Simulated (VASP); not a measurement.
Zr2CO2, 5 atoms in the cell. The cell holds a slab with vacuum, 5 atoms: a = 3.301 Å, b = 3.301 Å, c = 33.200 Å, α = 90.00°, β = 90.00°, γ = 120.00°. 

| Property | Result |
| --- | --- |
| Program | VASP 6.6.1 |
| Task | single point |
| Functional | PBE |
| Potentials or basis | VASP PAW PBE potentials, release 64 (C, Zr_sv, O) |
| Cutoff | 520 eV |
| k mesh | 6 × 6 × 1 |
| Occupations | methfessel-paxton, width 0.001 eV |
| Spin | no spin polarisation |
| Dipole correction | yes |
| Further INCAR settings | ALGO = Normal; EDIFF = 1e-06; NBANDS = 28; NELMDL = -8 |

Potentials or basis: VASP PAW PBE potentials, release 64 (C, Zr_sv, O).

The run is started by

```console
$ cat potpaw_PBE.64/C/POTCAR potpaw_PBE.64/Zr_sv/POTCAR potpaw_PBE.64/O/POTCAR > POTCAR
$ mpirun -np 1 vasp_std > vasp.out
```

Hardware: 1 thread of Intel(R) Xeon(R) Processor (Emerald Rapids), on a shared host.

Estimate the wall time of this run.

Run time: 2.7 min on 1 thread of Intel(R) Xeon(R) Processor (Emerald Rapids) (shared host), peak memory 0.48 GiB. Counts: scf iterations 26, k points 7.
